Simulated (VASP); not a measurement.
Write the native input for VASP 6.6.1 that does the following.

```
Task                   : single point
Functional             : PBE
Dispersion             : D3(BJ)
Potentials or basis    : VASP PAW PBE potentials, release 64 (S, Ta_pv)
Cutoff                 : 400 eV
k mesh                 : 12 × 12 × 1
Occupations            : gaussian, width 0.04 eV
Spin                   : no spin polarisation
Dipole correction      : yes
Further INCAR settings : ALGO = Normal; EDIFF = 1e-06; NBANDS = 18; NELMDL = -8
```

The structure of TaS2 lies in POSCAR:

```
TaS2
1.0
    3.2860284630      0.0000000000      0.0000000000
   -1.6430142315      2.8457841266      0.0000000000
    0.0000000000      0.0000000000     25.9000000000
S Ta
2 1
Direct
    0.6666666667      0.3333333333      0.2980577191
    0.6666666667      0.3333333333      0.4196069460
    0.3333333333      0.6666666667      0.3588856231
```

These files were run (other wordings do the same):

INCAR

```
ALGO = Normal
DIPOL = 0.5 0.5 0.359
EDIFF = 1E-6
ENCUT = 400
GGA = PE
GGA_COMPAT = F
IDIPOL = 3
ISIF = 2
ISMEAR = 0
IVDW = 12
LASPH = T
LCHARG = F
LDIPOL = T
LREAL = F
LWAVE = F
NBANDS = 18
NELM = 120
NELMDL = -8
PREC = Accurate
SIGMA = 0.04
```

KPOINTS

```
k-points
0
Gamma
  12 12 1
```

Potentials or basis: VASP PAW PBE potentials, release 64 (S, Ta_pv).

Run with:

```bash
$ cat potpaw_PBE.64/S/POTCAR potpaw_PBE.64/Ta_pv/POTCAR > POTCAR
$ mpirun -np 1 vasp_std > vasp.out
```

It gave:

```yaml
Largest_force: 0.052 eV/Å
Band_gap_on_the_k_mesh: zero (an odd number of electrons rules out a gap without spin polarisation)
Dispersion_energy_per_atom: -0.293 eV
```

Caveat: spin-orbit coupling is left out, which moves the levels of the heavy elements.

It took 63 s on 1 thread of Intel(R) Xeon(R) Platinum 8488C (Sapphire Rapids), with other jobs on the host, peak memory 0.32 GiB.
